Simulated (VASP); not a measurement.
## Si8HO16 (a cell with a defect): single point with PBE

Si8HO16 (a cell with a defect):

```xyz
25
Lattice="0.0000 5.0814 7.0944 5.0814 0.0000 7.0944 5.0814 5.0814 0.0000" Properties=species:S:1:pos:R:3 pbc="T T T"
Si    3.7102    3.5659    3.4855
Si    8.6466    8.5050   10.7238
Si    4.0388    1.0105    5.3215
Si    3.9701    6.0279    5.4612
Si    6.1006    3.7192    8.9766
Si    6.2195    8.8100    8.6760
Si    1.4667    1.2404    0.1271
Si    6.6083    7.0307    6.9644
O     4.6727    3.6311    2.2128
O     4.8035    3.0738    9.7258
O     5.4654    6.3978    5.9748
O     5.5224    6.3114   13.0338
O     4.1036    4.6081    4.6805
O     9.0406    9.6723   11.7999
O     6.6041    2.8011    7.7317
O     6.5508    8.6759    6.9446
O     1.0171    0.3589    1.3821
O     6.3944    7.0110    8.5760
O     2.1871    3.8933    3.0095
O     7.3495    8.9597    9.9081
O     8.0051    6.3117    6.4931
O     2.9865    5.9420    6.7433
O     3.7537    2.0645    4.1227
O     8.3997    7.1400   11.5695
H     5.6894    5.0047    8.4216
```

```
Program             : VASP 6.6.1
Task                : single point
Functional          : PBE
Potentials or basis : VASP PAW PBE potentials, release 64 (Si, O, H)
Cutoff              : 520 eV
k mesh              : 1 × 1 × 1
Occupations         : fermi-dirac, width 0.01 eV
Spin                : no spin polarisation
```

```json
{"Largest force": "0.137 eV/Å"}
```

Forces on the atoms (eV/Å):
```
Si  -0.012 -0.027  0.004
Si  -0.008 -0.020  0.028
Si   0.016 -0.047 -0.011
Si   0.019 -0.023  0.012
Si  -0.009  0.025  0.003
Si  -0.027  0.070  0.072
Si   0.041 -0.007 -0.065
Si   0.031 -0.066 -0.116
O    0.007 -0.003  0.028
O    0.028  0.033 -0.008
O   -0.014  0.001  0.026
O   -0.008  0.007  0.003
O    0.015  0.007 -0.021
O    0.012  0.033 -0.004
O   -0.006  0.020  0.019
O    0.019  0.025 -0.029
O   -0.017 -0.035  0.030
O   -0.010 -0.047  0.064
O   -0.003  0.000 -0.007
O   -0.009 -0.012 -0.025
O   -0.023  0.013  0.000
O   -0.025  0.001  0.005
O   -0.014  0.041  0.000
O   -0.010  0.017 -0.013
H    0.007 -0.006  0.004
```

Levels at points of the mesh, in eV from the Fermi level:
| k point | band 62 | band 63 | band 64 | band 65 | band 66 | band 67 | band 68 | band 69 |
| --- | --- | --- | --- | --- | --- | --- | --- | --- |
| (0.00, 0.00, 0.00) | -0.98 | -0.70 | -0.50 | -0.30 | 4.81 | 6.86 | 6.95 | 7.59 |

It took 62 s on 1 thread of Intel Xeon 8481C, with other jobs on the host, peak memory 0.56 GiB.

Caveat: the k points lie up to 0.98 Å⁻¹ apart, too coarse for converged energies, forces and pressures; the cell carries a net charge on a neutralising background, which shifts energy and pressure; the cell is charged against a uniform background, so pressure and absolute levels hang on convention.
